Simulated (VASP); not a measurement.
Nd4O:

```
Nd O
1.0
    -5.13831    0.06876   -0.12862
    -0.12862   -0.09108   -5.17203
     0.13752  -10.30303   -0.18217
Nd O
8 2
Direct
  0.96862 0.47152 0.75784
  0.02457 0.50143 0.25511
  0.50629 0.49316 0.00824
  0.52618 0.51402 0.51032
  0.50774 0.00169 0.71966
  0.49861 0.02771 0.26507
  0.99824 0.02166 0.00433
  0.98502 0.98863 0.50140
  0.48079 0.49089 0.73636
  0.50393 0.48929 0.24166
```

```yaml
Program: VASP 6.6.1
Task: relaxation of cell and atoms
Functional: PBE
Potentials_or_basis: VASP PAW PBE potentials, release 64 (Nd_3, O), 4f in core
Cutoff: 600 eV
k_mesh: 4 × 4 × 2
Occupations: gaussian, width 0.2 eV
Spin: no spin polarisation
```

At the start: pressure 0.5 GPa; volume 27.35 Å³/atom.

Task: Where does the relaxation end?

Result: Over 14 steps the energy falls by 86.9 meV/atom and the volume is 26.97 Å³/atom (-1.4 %); space group P1 (No. 1, to 0.1 Å) before, Pm-3m (No. 221, to 0.1 Å).

The path:
```csv
step,energy change (eV),largest force (eV/Å),pressure (GPa),volume (Å³)
1,0.0000,1.4442,0.49,273.50
2,-0.4126,1.0537,-0.78,276.73
3,-0.6330,0.5472,-2.06,281.39
4,-0.7698,0.3140,1.04,264.70
5,-0.7759,0.3424,0.46,267.42
6,-0.8335,0.2401,0.27,268.19
7,-0.8468,0.1758,0.15,268.74
8,-0.8588,0.1182,-0.18,270.28
9,-0.8615,0.0793,-0.41,271.44
10,-0.8660,0.0552,0.18,268.46
11,-0.8664,0.0588,0.05,269.14
12,-0.8677,0.0456,0.04,269.15
13,-0.8687,0.0292,0.04,269.16
14,-0.8693,0.0218,-0.06,269.68
```

Final structure:
```
Nd O
1.0
    -5.12628    0.00087   -0.00196
     0.00018   -0.00084   -5.12905
    -0.00067  -10.25662   -0.00255
Nd O
8 2
Cartesian
  -5.1202 -7.6902 -2.5638
  -0.0068 -2.5647 -2.5705
  -2.5629 -0.0001 -2.5635
  -2.5631 -5.1300 -2.5672
  -2.5588 -7.6971 -5.1288
  -2.5686 -2.5589 -0.0069
  -0.0012 -10.2548 -0.0030
  -5.1253 -5.1292 -5.1309
  -2.5565 -7.6955 -2.5622
  -2.5705 -2.5623 -2.5711
```

Caveat: the run has no spin polarisation.

The PBE cell relaxation behind this (10 atoms in its input) needed 44 min of wall time on one MPI rank of Intel Xeon 6975P-C (Granite Rapids). Launch command: `mpirun -np 1 vasp_std > vasp.out`. The host was shared with other jobs, which can slow a run.
